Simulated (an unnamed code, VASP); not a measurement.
Two plane-wave programs on Li2SiN3

```xyz
6
Lattice="2.3602 1.3627 3.4470 -2.3602 1.3627 3.4470 0.0000 -2.7253 3.4470" Properties=species:S:1:pos:R:3 pbc="T T T"
Li    0.0000    0.0000    6.4910
Li    0.0000    0.0000    3.8501
Si    0.0000    0.0000    0.0000
N    -1.1801    0.6813    1.7235
N     1.1801    0.6813    1.7235
N     0.0000   -1.3627    1.7235
```

Change from the starting cell: species swapped into the Sm2GeRu3 type (R-3m, No. 166).

Alike in both runs: task relaxation of cell and atoms; functional PBE; k mesh 6 × 6 × 6; occupations gaussian, width 0.1 eV; no spin polarisation.

|  | VASP | unnamed code |
| --- | --- | --- |
| version | VASP 6.6.1 | unnamed code |
| potentials or method | VASP PAW PBE potentials, release 64 (Li_sv, Si, N) | scalar-relativistic, plane waves, PAW |
| plane-wave cutoff (eV) | 600 | 420 |
| valence electrons in the cell | 25 | 25 |

|  | VASP | unnamed code | unnamed code less VASP |
| --- | --- | --- | --- |
| gap on the k mesh at the Fermi level, each at its own relaxed structure (eV) | none | none | - |
| relaxed volume (Å³/atom) | 8.26 | 8.30 | +0.045 |
| relaxed length of the cell vector where the two differ most in proportion (Å) | 3.731 | 3.736 | +0.0051 |

A gap of «none» marks a metal or a gap that the smearing closes.

Noted on VASP's run: the cutoff is under 1.25 times that of the potentials, so the pressure is a little rough; the volume moved by over 15 %.

How long it took:

|  | VASP | unnamed code |
| --- | --- | --- |
| wall time | not given | 102 s |
| run on | 1 core | 1 thread |
| processor | Intel Xeon 8259CL | Intel Xeon at 2.5 GHz (Skylake/Cascade Lake) |
| launch command | `mpirun -np 1 vasp_std > vasp.out` | `dft run input.yaml --threads 1 --pin off --max-ram 2560MiB --backend cpu --events-out ev --progress --plain --runs-dir out` |

Each time is that of a single run on a shared host, so it is rough. The unnamed code's time covers its whole relaxation, of 13 steps. The unnamed code was a development build. These times show the scale of the cost.
